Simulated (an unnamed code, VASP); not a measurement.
# K in VASP and in the unnamed code

The input INCAR:

```
SYSTEM = K
PREC = Accurate
ENCUT = 520
EDIFF = 1E-6
ISMEAR = 0
SIGMA = 0.6
LREAL = .False.
LASPH = .True.
NELM = 60
ALGO = Normal
ISIF = 2
LWAVE = .False.
LCHARG = .False.
GGA = CA
NBANDS = 10
```

KPOINTS

```
Automatic mesh
0
Gamma
  9 9 9
  0 0 0
```

Contents of POSCAR:

```
K
1.0
   -2.5241928768      2.5241928768      2.5241928768
    2.5241928768     -2.5241928768      2.5241928768
    2.5241928768      2.5241928768     -2.5241928768
K
1
Direct
    0.0000000000      0.0000000000      0.0000000000
```

Input for the unnamed code:

```yaml
crystal:
  lattice:
    - [-2.5241928768, 2.5241928768, 2.5241928768]
    - [2.5241928768, -2.5241928768, 2.5241928768]
    - [2.5241928768, 2.5241928768, -2.5241928768]
  atoms:
    - { symbol: K, position: [0.0, 0.0, 0.0] }
hamiltonian:
  xc: lda
  pseudopotentials:
    kind: paw
    paw:
      K: "pseudopotentials/K.paw"
basis:
  ecutwfc: 420
  fft_grid_basis: typed
kpoints:
  mp_grid: { grid: [9, 9, 9], shift: [0, 0, 0] }
magnetization:
  spin_polarized: false
scf:
  occupations: { method: gaussian, width: 0.6 }
  lower_state_search: "off"
output:
  stress: true
  write_density: true
  write_potential: true
  elf: true
  volumetric_format: npy
```

Alike in both runs: task single point; functional LDA; k mesh 9 × 9 × 9; occupations gaussian, width 0.6 eV; no spin polarisation.

|  | VASP | unnamed code |
| --- | --- | --- |
| version | VASP 6.6.1 | unnamed code |
| potentials or method | VASP PAW LDA potentials, release 64 (K_sv), cutoff 520 eV | plane waves (420 eV) with PAW, scalar-relativistic |
| valence electrons in the cell | 9 | 9 |

```tsv
	VASP	unnamed code	unnamed code less VASP
pressure (GPa)	0.0	0.0	+0.02
```

LDA's correlation is that of Perdew and Zunger in VASP and of Perdew and Wang (1992) in the unnamed code.

Cost of the runs:

|  | VASP | unnamed code |
| --- | --- | --- |
| wall time | not given | 0.64 s |
| run on | 1 core | 2 threads |
| processor | Intel Xeon 8259CL | Arm Neoverse V2 |
| launch command | `mpirun -np 1 vasp_std > vasp.out` | `dft run input.yaml --threads 2 --pin off --max-ram 5120MiB --backend cpu --events-out ev --progress --plain --runs-dir out` |

Each run was timed once on a shared host, so it is rough. A time includes anything else that the run computed. The unnamed code was a development build. These times show the scale of the cost.
